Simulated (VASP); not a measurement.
Crystal: Be3Te2S.

```
Be Te S
1.0
     4.37735    0.00000    0.00000
    -2.18867    3.79089    0.00000
     0.00000    0.00000    7.22915
Be Te S
3 2 1
Direct
  0.00000 0.00000 0.21225
  0.00000 0.00000 0.78775
  0.00000 0.00000 0.00000
  0.33333 0.66667 0.00000
  0.66667 0.33333 0.00000
  0.00000 0.00000 0.50000
```

The cell was generated, and may not be a known phase.

* Program: VASP 6.6.1
* Task: relaxation of cell and atoms
* Functional: PBE
* Potentials or basis: VASP PAW PBE potentials, release 64 (Be, Te, S)
* Cutoff: 600 eV
* k mesh: 3 × 3 × 2
* Occupations: gaussian, width 0.15 eV
* Spin: no spin polarisation

At the start: pressure 36.4 GPa; volume 19.99 Å³/atom.

**Question.** How do energy, volume and symmetry change on relaxing?

**Answer.** Over 7 steps the energy falls by 1456.9 meV/atom and the volume is 31.11 Å³/atom (+55.6 %); space group P6/mmm (No. 191, to 0.1 Å) before and after.

The path:
```csv
step,energy change (eV),largest force (eV/Å),pressure (GPa),volume (Å³)
1,0.0000,10.3746,36.39,119.96
2,-8.1055,2.5858,-1.89,216.45
3,-8.7326,0.0451,0.30,183.86
4,-8.7354,0.1784,-0.02,186.40
5,-8.7405,0.1202,-0.02,186.70
6,-8.7407,0.1095,-0.02,186.75
7,-8.7411,0.0387,-0.09,186.66
```

Final structure:
```
CELL_PARAMETERS angstrom
5.23559 0.00000 0.00000
-2.61779 4.53415 0.00000
0.00000 0.00000 7.86290
ATOMIC_POSITIONS crystal
Be 0.00000 0.00000 0.26306
Be 0.00000 0.00000 0.73694
Be 0.00000 0.00000 0.00000
Te 0.33333 0.66667 0.00000
Te 0.66667 0.33333 0.00000
S 0.00000 0.00000 0.50000
```

Caveat: the k points lie up to 0.46 Å⁻¹ apart in the final cell, too coarse for converged energies and pressures of a metal; the volume moved by over 15 % at a fixed basis, so the end points are rough; the relaxation stopped at a loose force limit of 0.08 eV/Å, so its end isn't a converged minimum.

Time and hardware: the PBE cell relaxation behind this (6 atoms in its input) took 2.4 min on one MPI rank of AMD EPYC (Zen 3). Command: `mpirun -np 1 vasp_std > vasp.out`. The host was shared with other jobs, which can slow a run.
